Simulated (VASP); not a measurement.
# Zr (P6_3/mmc) in VASP: further runs

The runs below take Zr through single point, with PBE.

Program: VASP 6.6.1. These are calculated values, not measurements. Logs are shortened: lines on timing, memory, paths and dates and some standing lists are left out, and cuts for length are marked.

**1. The cell of the first run**

The structure is hexagonal, space group P6_3/mmc (No. 194). The conventional cell has a = 3.231 Å, b = 3.231 Å, c = 5.175 Å, α = 90.00°, β = 90.00°, γ = 120.00°. Within 4.2 Å of Zr (site symmetry -6m2) lie 12 Zr at 3.19 to 3.23 Å.

**2. Single point, PBE**

Contents of INCAR:

```
SYSTEM = Zr
  PREC = Accurate
  ENCUT = 520
  EDIFF = 1E-6
  ISMEAR = -1
  SIGMA = 0.08
  LREAL = .False.
  LASPH = .True.
  NELM = 60
  ALGO = Normal
  ISIF = 2
  LWAVE = .False.
  LCHARG = .True.
  GGA = PE
  LELF = .True.
  LVHAR = .True.
  NBANDS = 19
```

Contents of KPOINTS:

```
regular mesh
0
Gamma
  15 15 8
  0 0 0
```

Contents of POSCAR:

```
Zr
1.0
    1.6155496476     -2.7982140716      0.0000000000
    1.6155496475      2.7982140717      0.0000000000
    0.0000000000      0.0000000000      5.1751358144
Zr
2
Direct
    0.6666666670      0.3333333330      0.2500000000
    0.3333333330      0.6666666670      0.7500000000
```

Potentials or basis: VASP PAW PBE potentials, release 64 (Zr_sv).

Started as:

```bash
$ cat potpaw_PBE.64/Zr_sv/POTCAR > POTCAR
$ mpirun -np 1 vasp_std > vasp.out
```

OUTCAR:

```text
SYSTEM = Zr
   PREC = Accurate
   ENCUT = 520
   EDIFF = 1E-6
   ISMEAR = -1
   LREAL = .False.
   LASPH = .True.
   NELM = 60
   ISIF = 2
   GGA = PE

 ion  position               nearest neighbor table
   1  0.667  0.333  0.250-   2 3.19   2 3.19   2 3.19   2 3.19   2 3.19   2 3.19
   2  0.333  0.667  0.750-   1 3.19   1 3.19   1 3.19   1 3.19   1 3.19   1 3.19

  LATTYP: Found a hexagonal cell.
 ALAT       =     3.2310992950
 C/A-ratio  =     1.6016641217

  Lattice vectors:

 A1 = (   1.6155496476,  -2.7982140716,   0.0000000000)
 A2 = (   1.6155496475,   2.7982140717,   0.0000000000)
 A3 = (   0.0000000000,   0.0000000000,   5.1751358144)

Analysis of symmetry for initial positions (statically):
=====================================================================
 Subroutine PRICEL returns:
 Original cell was already a primitive cell.

 Routine SETGRP: Setting up the symmetry group for a
 hexagonal supercell.

 Subroutine GETGRP returns: Found 24 space group operations
 (whereof 12 operations were pure point group operations)
 out of a pool of 24 trial point group operations.

The static configuration has the point symmetry D_3d.
 The point group associated with its full space group is D_6h.

Analysis of symmetry for dynamics (positions and initial velocities):
=====================================================================
 Subroutine PRICEL returns:
 Original cell was already a primitive cell.

 Routine SETGRP: Setting up the symmetry group for a
 hexagonal supercell.

 Subroutine GETGRP returns: Found 24 space group operations
 (whereof 12 operations were pure point group operations)
 out of a pool of 24 trial point group operations.

The dynamic configuration has the point symmetry D_3d.
 The point group associated with its full space group is D_6h.

 Subroutine INISYM returns: Found 24 space group operations
 (whereof 12 operations are pure point group operations),
 and found     1 'primitive' translations

----------------------------------------------------------------------------------------

                                     Primitive cell

  volume of cell :      46.7900

  direct lattice vectors                    reciprocal lattice vectors
     1.615549648 -2.798214072  0.000000000     0.309492191 -0.178685400  0.000000000
     1.615549647  2.798214072  0.000000000     0.309492191  0.178685400  0.000000000
     0.000000000  0.000000000  5.175135814     0.000000000  0.000000000  0.193231644

  length of vectors
     3.231099295  3.231099295  5.175135814     0.357370800  0.357370800  0.193231644

  position of ions in fractional coordinates (direct lattice)
     0.666666667  0.333333333  0.250000000
     0.333333333  0.666666667  0.750000000

  ion indices of the primitive-cell ions
   primitive index   ion index
                 1           1
                 2           2

----------------------------------------------------------------------------------------

 KPOINTS: regular mesh

Automatic generation of k-mesh.
 Grid dimensions read from file:
 generate k-points for:   15   15    8

 Generating k-lattice:

  Cartesian coordinates                     Fractional coordinates (reciprocal lattice)
     0.020632813 -0.011912360  0.000000000     0.066666667  0.000000000  0.000000000
     0.020632813  0.011912360  0.000000000    -0.000000000  0.066666667  0.000000000
     0.000000000  0.000000000  0.024153955     0.000000000  0.000000000  0.125000000

  Length of vectors
     0.023824720  0.023824720  0.024153955

  Shift w.r.t. Gamma in fractional coordinates (k-lattice)
     0.000000000  0.000000000  0.000000000

 Subroutine IBZKPT returns following result:
 ===========================================

 Found    135 irreducible k-points:

 Following reciprocal coordinates:
            Coordinates               Weight
  0.000000  0.000000  0.000000      1.000000
  0.066667  0.000000  0.000000      6.000000
  0.133333  0.000000  0.000000      6.000000
  0.200000  0.000000  0.000000      6.000000
  0.266667  0.000000  0.000000      6.000000
  0.333333  0.000000  0.000000      6.000000
[... 16 lines left out ...]
  0.333333  0.200000  0.000000     12.000000
  0.400000  0.200000  0.000000      6.000000
 [... further k-points ...]
   k-points           NKPTS =    135   k-points in BZ     NKDIM =    135   number of bands    NBANDS=     19
   number of dos      NEDOS =    301   number of ions     NIONS =      2
   total plane-waves  NPLWV =  23040
   dimension x,y,z NGX =    24 NGY =   24 NGZ =   40
   dimension x,y,z NGXF=    48 NGYF=   48 NGZF=   80
   ions per type =               2
   NGX,Y,Z   is equivalent  to a cutoff of  12.35, 12.35, 12.85 a.u.
   NGXF,Y,Z  is equivalent  to a cutoff of  24.70, 24.70, 25.70 a.u.
 SYSTEM =  Zr
   PREC   = accura    normal or accurate (medium, high low for compatibility)
   ISTART =      0    job   : 0-new  1-cont  2-samecut
   ICHARG =      2    charge: 1-file 2-atom 10-const
   ISPIN  =      1    spin polarized calculation?
   LNONCOLLINEAR =      F non collinear calculations
   LSORBIT =      F    spin-orbit coupling
   LASPH  =      T    aspherical Exc in radial PAW
   ENCUT  =  520.0 eV  38.22 Ry    6.18 a.u.   6.01  6.01  9.62*2*pi/ulx,y,z
   NELM   =     60;   NELMIN=  2; NELMDL= -5     # of ELM steps
   EDIFF  = 0.1E-05   stopping-criterion for ELM
   LREAL  =      F    real-space projection
   EDIFFG = 0.1E-04   stopping-criterion for IOM
   NSW    =      0    number of steps for IOM
   IBRION =     -1    ionic relax: 0-MD 1-quasi-New 2-CG
   NFREE  =      0    steps in history (QN), initial steepest desc. (CG)
   ISIF   =      2    stress and relaxation
   ISYM   =      2    0-nonsym 1-usesym 2-fastsym
   POTIM  = 0.5000    time-step for ionic-motion
   TEBEG  =    0.0;   TEEND  =   0.0 temperature during run
   PSTRESS=    0.0 pullay stress
   NELECT =      24.0000    total number of electrons
   NUPDOWN=      -1.0000    fix difference up-down
   EMIN   =  10.00;   EMAX   =-10.00  energy-range for DOS
   EFERMI =   0.00;   METHOD = LEGACY
   ISMEAR =    -1;   SIGMA  =   0.08  broadening in eV -4-tet -1-fermi 0-gaus
   EFERMI_NEDOS =   21; number of points for ismear=-14 and -15
   IALGO  =     38    algorithm
   IMIX   =      4    mixing-type and parameters
     AMIX     =   0.40;   BMIX     =  1.00
     AMIX_MAG =   1.60;   BMIX_MAG =  1.00
  volume/ion in A,a.u.               =      23.39       157.88
  Fermi-wavevector in a.u.,A,eV,Ry     =   1.310472  2.476432 23.365769  1.717336
  Thomas-Fermi vector in A             =   2.440999
   LORBIT       =      0    0 simple, 1 ext, 2 COOP (PROOUT), +10 PAW based schemes
   GGA     = PE    functional components
   LHFCALC =     F    Hartree Fock is set to
   AEXX    =    0.0000 exact exchange contribution
   IVDW    =     0    specifies the selected vdW correction
   LEPSILON=     F    determine dielectric tensor
   LRPA    =     F    only Hartree local field effects (RPA)
 non-spin polarized calculation
  energy-cutoff  :      520.00
  volume of cell :       46.79
 maximum number of plane-waves:      1290
   NGX = 13   NGY = 13   NGZ = 19

 number of electron      24.0000001 magnetization

 Free energy of the ion-electron system (eV)
  ---------------------------------------------------
  ext. energy  EPLUGINS =         0.00000000
  ---------------------------------------------------
  free energy    TOTEN  =       -17.06263814 eV

  energy without entropy =      -17.01875099  energy(sigma->0) =      -17.04069457

 E-fermi :   8.9280     XC(G=0): -11.0597

 val. band max:        8.9037396727   @ k =   0.3333   0.3333   0.5000
 cond. band min:       8.9326660599   @ k =   0.2667   0.2000   0.3750
 fundamental gap:      0.0289263872
 Fermi energy:         8.9280397047

 k-point     1 :       0.0000    0.0000    0.0000
  band No.  band energies     occupation
      1     -39.9041      2.00000
      2     -39.7560      2.00000
      3     -18.4118      2.00000
      4     -17.5570      2.00000
      5     -17.5570      2.00000
      6     -17.4319      2.00000
[... 11 lines left out ...]
     18      11.1083      0.00000
     19      13.3575      0.00000

 k-point     2 :       0.0667    0.0000    0.0000
  band No.  band energies     occupation
      1     -39.8991      2.00000
      2     -39.7538      2.00000
      3     -18.3984      2.00000
      4     -17.5872      2.00000
      5     -17.5669      2.00000
      6     -17.4531      2.00000
[... 11 lines left out ...]
     18      10.9979      0.00000
     19      13.4381      0.00000

 k-point     3 :       0.1333    0.0000    0.0000
  band No.  band energies     occupation
      1     -39.8847      2.00000
      2     -39.7478      2.00000
      3     -18.3593      2.00000
      4     -17.6726      2.00000
      5     -17.5940      2.00000
      6     -17.5403      2.00000
[... 11 lines left out ...]
     18      10.9145      0.00000
     19      13.6234      0.00000

 k-point     4 :       0.2000    0.0000    0.0000
  band No.  band energies     occupation
      1     -39.8629      2.00000
      2     -39.7395      2.00000
      3     -18.2982      2.00000
      4     -17.7983      2.00000
      5     -17.6648      2.00000
      6     -17.6326      2.00000
[... 11 lines left out ...]
     18      11.4240      0.00000
     19      13.8222      0.00000

 k-point     5 :       0.2667    0.0000    0.0000
  band No.  band energies     occupation
      1     -39.8368      2.00000
      2     -39.7310      2.00000
      3     -18.2205      2.00000
      4     -17.9421      2.00000
      5     -17.8024      2.00000
      6     -17.6753      2.00000
[... 11 lines left out ...]
     18      12.0853      0.00000
     19      13.9832      0.00000

 k-point     6 :       0.3333    0.0000    0.0000
  band No.  band energies     occupation
      1     -39.8099      2.00000
      2     -39.7245      2.00000
      3     -18.1345      2.00000
      4     -18.0789      2.00000
      5     -17.9293      2.00000
      6     -17.7148      2.00000
[... 11 lines left out ...]
     18      12.8328      0.00000
     19      14.0928      0.00000

 k-point     7 :       0.4000    0.0000    0.0000
  band No.  band energies     occupation
      1     -39.7867      2.00000
      2     -39.7216      2.00000
      3     -18.1850      2.00000
      4     -18.0525      2.00000
      5     -18.0258      2.00000
      6     -17.7451      2.00000
[... 11 lines left out ...]
     18      13.5687      0.00000
     19      14.1565      0.00000

 k-point     8 :       0.4667    0.0000    0.0000
  band No.  band energies     occupation
      1     -39.7723      2.00000
      2     -39.7217      2.00000
      3     -18.2427      2.00000
      4     -18.0778      2.00000
      5     -17.9961      2.00000
      6     -17.7614      2.00000
[... 256 lines left out ...]
 k-point    20 :       0.4000    0.1333    0.0000
  band No.  band energies     occupation
      1     -39.7648      2.00000
      2     -39.7223      2.00000
      3     -18.2093      2.00000
      4     -18.0488      2.00000
      5     -17.9660      2.00000
      6     -17.8232      2.00000
[... 11 lines left out ...]
     18      13.9215      0.00000
     19      15.0925      0.00000

 k-point    21 :       0.2000    0.2000    0.0000
  band No.  band energies     occupation
      1     -39.8032      2.00000
      2     -39.7232      2.00000
      3     -18.1122      2.00000
      4     -18.0056      2.00000
      5     -17.9855      2.00000
      6     -17.7272      2.00000
[... 11 lines left out ...]
     18      13.5642      0.00000
     19      13.7986      0.00000

 k-point    22 :       0.2667    0.2000    0.0000
  band No.  band energies     occupation
      1     -39.7806      2.00000
      2     -39.7211      2.00000
      3     -18.0956      2.00000
      4     -18.0308      2.00000
      5     -18.0175      2.00000
      6     -17.7957      2.00000
[... 11 lines left out ...]
     18      13.7676      0.00000
     19      14.4274      0.00000

 k-point    23 :       0.3333    0.2000    0.0000
  band No.  band energies     occupation
      1     -39.7624      2.00000
      2     -39.7225      2.00000
      3     -18.1564      2.00000
      4     -18.0220      2.00000
      5     -17.9568      2.00000
      6     -17.8609      2.00000
[... 11 lines left out ...]
     18      13.7449      0.00000
     19      15.1129      0.00000

 k-point    24 :       0.4000    0.2000    0.0000
  band No.  band energies     occupation
      1     -39.7546      2.00000
      2     -39.7245      2.00000
      3     -18.1776      2.00000
      4     -18.0170      2.00000
      5     -17.9209      2.00000
      6     -17.8910      2.00000
[... 11 lines left out ...]
     18      13.7364      0.00000
     19      15.3216      0.00000

 [... further k-points ...]

------------------------ aborting loop because EDIFF is reached ----------------------------------------

  FORCE on cell =-STRESS in cart. coord.  units (eV):
  Direction    XX          YY          ZZ          XY          YZ          ZX
  --------------------------------------------------------------------------------------
  -------------------------------------------------------------------------------------
  Total        0.0056856      0.0056856      0.0058523      0.0000000      0.0000000      0.0000000
  in kB        0.1946869      0.1946869      0.2003929      0.0000000      0.0000000      0.0000000
  external PRESSURE =       0.1965889 kB  Pullay stress =       0.0000000 kB

 VOLUME and BASIS-vectors are now :
 -----------------------------------------------------------------------------
  energy-cutoff  :      520.00
  volume of cell :       46.79
      direct lattice vectors                 reciprocal lattice vectors
     1.615549648 -2.798214072  0.000000000     0.309492191 -0.178685400  0.000000000
     1.615549647  2.798214072  0.000000000     0.309492191  0.178685400  0.000000000
     0.000000000  0.000000000  5.175135814     0.000000000  0.000000000  0.193231644

 POSITION                                       TOTAL-FORCE (eV/Angst)
 -----------------------------------------------------------------------------------
      1.61555     -0.93274      1.29378         0.000000      0.000000      0.000000
      1.61555      0.93274      3.88135        -0.000000     -0.000000      0.000000
 -----------------------------------------------------------------------------------
    total drift:                               -0.000000      0.000001     -0.000000

  FREE ENERGIE OF THE ION-ELECTRON SYSTEM (eV)
  ---------------------------------------------------
  free  energy   TOTEN  =       -17.0626381419 eV

  energy  without entropy=      -17.0187509900  energy(sigma->0) =      -17.04069457
```

It took 94 s on 1 thread of AMD EPYC 7R13 (Zen 3), shared host; peak memory 0.2 GiB.

What came out:

- Free energy: -17.0626 eV
- Pressure: 0.0 GPa
- Band gap on the k mesh: zero (bands 12 and 13 overlap by 1.18 eV)

**3. Single point, PBE**

Contents of INCAR:

```
PREC     = Accurate       # precision mode
ENCUT    = 500            # plane-wave cutoff, eV
EDIFF    = 1E-6           # SCF threshold, eV
ISMEAR   = -1             # smearing method
SIGMA    = 0.08           # smearing width, eV
LREAL    = False          # projectors in reciprocal space
LASPH    = True           # aspherical terms in the spheres
NELM     = 120            # most SCF steps
ALGO     = Normal         # electronic algorithm
ISIF     = 2              # what is computed and relaxed
LWAVE    = False          # write WAVECAR
LCHARG   = False          # write CHGCAR
GGA      = PE             # functional
NBANDS   = 19             # bands
GGA_COMPAT= False
```

Contents of KPOINTS:

```
Automatic mesh
0
Gamma
  16 16 9
```

Contents of POSCAR:

```
Zr
1.0
    3.2310992950      0.0000000000      0.0000000000
   -1.6155496475      2.7982140716      0.0000000000
    0.0000000000      0.0000000000      5.1751358144
Zr
2
Direct
    0.3333333333      0.6666666667      0.2500000000
    0.6666666667      0.3333333333      0.7500000000
```

Potentials or basis: VASP PAW PBE potentials, release 64 (Zr_sv).

Started as:

```bash
$ cat potpaw_PBE.64/Zr_sv/POTCAR > POTCAR
$ mpirun -np 1 vasp_std > vasp.out
```

Wall time 56 s (1 thread of Intel Xeon 8481C, shared host); peak memory 0.23 GiB.

It converged, with:

```yaml
Free_energy: -17.0628 eV
Pressure: 0.1 GPa
Band_gap_on_the_k_mesh: zero (bands 12 and 13 overlap by 1.09 eV)
```

Levels at points of the mesh, in eV from the Fermi level:
| k point | band 8 | band 9 | band 10 | band 11 | band 12 | band 13 | band 14 | band 15 | band 16 | band 17 |
| --- | --- | --- | --- | --- | --- | --- | --- | --- | --- | --- |
| (0.00, 0.00, 0.00) | -26.35 | -5.63 | -3.00 | 0.89 | 0.89 | 0.98 | 1.13 | 1.56 | 1.56 | 2.19 |
| (0.50, 0.00, 0.00) | -26.45 | -2.53 | -2.48 | -2.11 | -0.19 | 0.59 | 0.77 | 1.44 | 4.91 | 5.27 |

The gap in the log of VASP goes by the Fermi energy; the results here count the filled bands.